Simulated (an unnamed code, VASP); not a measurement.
**One calculation of GdO, two programs**

```
Gd O
1.0
     0.00000    2.69843    2.69843
     2.69843    0.00000    2.69843
     2.69843    2.69843    0.00000
Gd O
1 1
Direct
  0.00926 0.99074 0.00926
  0.25000 0.25000 0.25000
```

Alike in both runs: task single point; functional PBE; k mesh 10 × 10 × 10; occupations gaussian, width 0.05 eV; collinear spin; Hubbard terms Gd f U = 6.0 eV.

|  | VASP | unnamed code |
| --- | --- | --- |
| version | VASP 6.6.1 | unnamed code |
| potentials or method | VASP PAW PBE potentials, release 64 (Gd, O), cutoff 520 eV | scalar-relativistic, plane waves, PAW |
| valence electrons in the cell | 24 | 24 |

|  | VASP | unnamed code | unnamed code less VASP |
| --- | --- | --- | --- |
| gap on the k mesh at the Fermi level (eV) | none | none | - |
| pressure (GPa) | 0.2 | 0.1 | -0.08 |
| traceless stress, the component that is largest in VASP (GPa) | 0.51 | 0.45 | -0.057 |
| rms of the force components (eV/Å) | 0.057 | 0.050 | -0.0069 |
| net moment per atom (μB) | 3.95 | 3.95 | -0.001 |
| size of the moment on the site where the two differ most (μB) | 7.06 | 7.00 | -0.065 |

Site moments also hang on the region over which each program counts them. The programs project onto different local orbitals, so the same U acts differently, and such runs can settle in different states. Atom by atom the forces differ by 0.007 eV/Å (rms over components). A gap of «none» marks a metal or a gap that the smearing closes. The unnamed code's warnings: filled band counts differ across k points.

Neither program's run includes spin-orbit coupling.

How long it took:

- unnamed code: 9.4 s of wall time on 2 threads of an Intel Xeon 6975P-C (Granite Rapids), started by `dft run input.yaml --threads 2 --pin off --max-ram 3072MiB --backend cpu --events-out ev --progress --plain --runs-dir out`.

Each run was timed once on a host shared with other jobs, which can slow it. A run may also have computed things that aren't shown. The unnamed code was a development build.
